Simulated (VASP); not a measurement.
Runs of VASP 6.6.1 on Sn. The structure is that of space group I4_1/amd (No. 141), or close to it. The cells are those of the table. 

| cell | gap on the mesh (eV) | pressure (GPa) |
| --- | --- | --- |
| a = 4.777, b = 4.777, c = 4.590 Å, angles 61.3, 61.3, 57.4°, 2 atoms | none | -1.7 |
| a = 4.683, b = 4.683, c = 4.774 Å, angles 59.4, 59.4, 61.3°, 2 atoms | - | -1.7 |
| a = 4.499, b = 4.499, c = 4.590 Å, angles 59.3, 59.3, 61.3°, 2 atoms | - | 3.8 |
| a = 4.410, b = 4.410, c = 4.590 Å, angles 58.6, 58.6, 62.7°, 2 atoms | none | (a) |
| a = 4.605, b = 4.605, c = 4.957 Å, angles 57.4, 57.4, 65.1°, 2 atoms | none | -1.6 |

Alike in all rows: task single point; level r2SCAN; potentials or basis VASP PAW PBE potentials, release 64 (Sn_d); no spin polarisation; k mesh 12 × 12 × 12; cutoff (eV) 550; smearing gaussian 0.15 eV.

Task: Estimate the missing entries.

Result: (a) 6.6.

Caveats: the PAW data sets were made with another functional, which shifts forces and pressure a little; spin-orbit coupling is left out, which moves the levels of the heavy elements; the cell stands under pressure (at least some runs).

A k mesh can miss the band edges, and the runs leave out spin-orbit coupling on Sn.

A gap of «none» marks levels without a gap at the run's occupations.

Run times: 5 timed runs behind this (r2SCAN single point; inputs of 2 atoms) needed 15 to 23 min of wall time each (median 18 min), on one MPI rank of virtual AMD Turin. Launch command: `mpirun -np 1 vasp_std > vasp.out`. The hosts were shared with other jobs.
